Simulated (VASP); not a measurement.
Input of a VASP 6.6.1 run:

The input INCAR:

```
SYSTEM = CaScB2
  PREC = Accurate
  ENCUT = 520
  EDIFF = 1E-6
  ISMEAR = 0
  SIGMA = 0.1
  LREAL = .FALSE.
  LASPH = .TRUE.
  NELM = 150
  ALGO = Normal
  ISIF = 2
  LWAVE = .FALSE.
  LCHARG = .TRUE.
  ISPIN = 2
  MAGMOM = 0 1 0 0
  LORBIT = 11
  LMAXMIX = 4
  GGA = PE
  LELF = .TRUE.
  LVHAR = .TRUE.
  NBANDS = 26
```

File KPOINTS:

```
Automatic mesh
0
G
  4 4 6
  0 0 0
```

POSCAR

```
CaScB2
1.0
    4.3623903364      0.0000000000      0.0000000000
    0.0000000000      4.3623903364      0.0000000000
    0.0000000000      0.0000000000      3.1376549444
Ca Sc B
1 1 2
Direct
    0.5000000000      0.5000000000      0.5000000000
    0.0000000000      0.0000000000      0.5000000000
    0.0000000000      0.5000000000      0.0000000000
    0.5000000000      0.0000000000      0.0000000000
```

Potentials or basis: VASP PAW PBE potentials, release 64 (Ca_sv, Sc_sv, B).

The run is started by

```bash
$ cat potpaw_PBE.64/Ca_sv/POTCAR potpaw_PBE.64/Sc_sv/POTCAR potpaw_PBE.64/B/POTCAR > POTCAR
$ mpirun -np 1 vasp_std > vasp.out
```

**Question.** Predict the pressure.

**Answer.** 0.1 GPa.

**Question.** Estimate the net moment.

**Answer.** 0.00 μB per cell.

Stress tensor (GPa, compression positive):
```
0.11 0.00 0.00
0.00 0.11 0.00
0.00 0.00 0.22
```

Caveat: the k points lie up to 0.36 Å⁻¹ apart.

Run time: the PBE single point behind this (4 atoms in its input) took 56 s on one MPI rank of AMD EPYC 7R13 (Zen 3). The host was shared, so the time is rough.
